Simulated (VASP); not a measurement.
Write the native input for VASP 6.6.1 that does the following.

```
Task                   : single point
Functional             : PBEsol
Potentials or basis    : VASP PAW PBE potentials, release 64 (Be)
Cutoff                 : 520 eV
k mesh                 : 24 × 24 × 12
Occupations            : fermi-dirac, width 0.1 eV
Spin                   : no spin polarisation
Dipole correction      : no
Further INCAR settings : ALGO = Fast; EDIFF = 1e-07; NBANDS = 9
```

The structure of Be lies in POSCAR:

```
Be
1.0
    2.0661775009      0.0000000000      0.0000000000
   -1.0330887505      1.7893622045      0.0000000000
    0.0000000000      0.0000000000      3.2878709321
Be
2
Direct
    0.3333333333      0.6666666667      0.2500000000
    0.6666666667      0.3333333333      0.7500000000
```

One way to write it, as run:

INCAR

```
SYSTEM = Be
ALGO = Fast ; EDIFF = 1E-7
ENCUT = 520 ; GGA = PS
ISIF = 2 ; ISMEAR = -1
LASPH = .TRUE. ; LCHARG = .FALSE.
LREAL = .FALSE. ; LWAVE = .FALSE.
NBANDS = 9 ; NELM = 60
PREC = Accurate ; SIGMA = 0.1
```

KPOINTS

```
k-points
0
G
  24 24 12
  0 0 0
```

Potentials or basis: VASP PAW PBE potentials, release 64 (Be).

Launch:

```bash
$ cat potpaw_PBE.64/Be/POTCAR > POTCAR
$ mpirun -np 1 vasp_std > vasp.out
```

Results of the run:

```
Pressure               : 48.6 GPa
Band gap on the k mesh : zero (bands 2 and 3 overlap by 2.36 eV)
```

Caveat: the cell stands under pressure; the PAW data sets were made with another functional, which shifts forces and pressure a little.

Run time: 44 s on 1 thread of Oxide Virtual Turin-like Processor (shared host), peak memory 0.11 GiB.
